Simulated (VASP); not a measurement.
Here is a VASP 6.6.1 calculation.

Contents of INCAR:

```
SYSTEM = EuNbTe4
PREC = Accurate
ENCUT = 520
EDIFF = 1E-6
ISMEAR = 0
SIGMA = 0.1
LREAL = .FALSE.
LASPH = .TRUE.
NELM = 150
ALGO = Normal
ISIF = 2
LWAVE = .FALSE.
LCHARG = .TRUE.
ISPIN = 2
MAGMOM = 7.75 3.34 -0.12 -0.12 -0.12 -0.12
LORBIT = 11
LMAXMIX = 6
GGA = PE
LELF = .TRUE.
LVHAR = .TRUE.
NBANDS = 40
```

File KPOINTS:

```
regular mesh
0
G
  8 8 8
  0 0 0
```

File POSCAR:

```
EuNbTe4
1.0
    0.0000000000      4.5156101852      4.5156101852
    4.5156101852      0.0000000000      4.5156101852
    4.5156101852      4.5156101852      0.0000000000
Eu Nb Te
1 1 4
Direct
    0.7500000000      0.7500000000      0.7500000000
    0.0000000000      0.0000000000      0.0000000000
    0.3744516144      0.3744516144      0.8766451568
    0.8766451568      0.3744516144      0.3744516144
    0.3744516144      0.3744516144      0.3744516144
    0.3744516144      0.8766451568      0.3744516144
```

Potentials or basis: VASP PAW PBE potentials, release 64 (Eu, Nb_sv, Te).

The run is started by

```bash
$ cat potpaw_PBE.64/Eu/POTCAR potpaw_PBE.64/Nb_sv/POTCAR potpaw_PBE.64/Te/POTCAR > POTCAR
$ mpirun -np 1 vasp_std > vasp.out
```

Question: Estimate the pressure.

Answer: -0.1 GPa.

Question: What does it give for the site moments?

Answer: Eu +6.71; Nb +2.49; Te -0.04 μB.

Question: Estimate the net moment.

Answer: 11.14 μB per cell.

Forces on the atoms (eV/Å):
```
Eu   0.000  0.000  0.000
Nb   0.000  0.000  0.000
Te  -0.002 -0.002  0.002
Te   0.002 -0.002 -0.002
Te   0.002  0.002  0.002
Te  -0.002  0.002 -0.002
```

Caveat: a cell with one magnetic atom can't hold antiferromagnetic order, which such compounds often take.

Cost: the PBE single point behind this (6 atoms in its input) took 45 min of wall time on one MPI rank of Intel Xeon 8259CL. The host was shared with other jobs, which can slow a run.
